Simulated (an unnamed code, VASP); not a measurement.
# One calculation of InSb, two programs

```
In Sb
1.0
     5.92042    0.00000    0.00000
     0.00000    5.93800    0.00000
     0.00000    0.00000    3.22250
In Sb
2 2
Direct
  0.02374 0.99799 0.88435
  0.50748 0.46464 0.94937
  0.99723 0.48318 0.26399
  0.53010 0.00864 0.73736
```

Alike in both runs: task relaxation of cell and atoms; functional PBE; k mesh 4 × 4 × 6; occupations gaussian, width 0.1 eV; no spin polarisation.

```csv
,VASP,unnamed code
version,VASP 6.6.1,unnamed code
potentials or method,"VASP PAW PBE potentials, release 64 (In_d, Sb), cutoff 600 eV","scalar-relativistic, plane waves, PAW"
valence electrons in the cell,36,56
```

```csv
,VASP,unnamed code,unnamed code less VASP
"gap on the k mesh at the Fermi level, each at its own relaxed structure (eV)",none,none,-
relaxed volume (Å³/atom),28.71,28.73,+0.024
relaxed cell length with the largest relative difference (Å),6.072,6.077,+0.0048
```

A gap of «none» marks a metal or a gap that the smearing closes. VASP's potentials hold 36 valence electrons a cell and the unnamed code's 56, so a difference there can come from the potentials and not from the codes.

Neither program's run includes spin-orbit coupling.

Time and hardware:

|  | VASP | unnamed code |
| --- | --- | --- |
| wall time | not given | 162 s |
| run on | 1 core | 1 thread |
| processor | Intel Xeon Platinum 8488C (Sapphire Rapids) | Intel Xeon at 2.7 GHz |
| launch command | `mpirun -np 1 vasp_std > vasp.out` | `dft run input.yaml --threads 1 --pin off --max-ram 2560MiB --backend cpu --events-out ev --progress --plain --runs-dir out` |

Each time is that of a single run on a host shared with other jobs, which can slow it. The unnamed code's time covers its whole relaxation, of 9 steps. The unnamed code was a development build. These times show the scale of the cost.
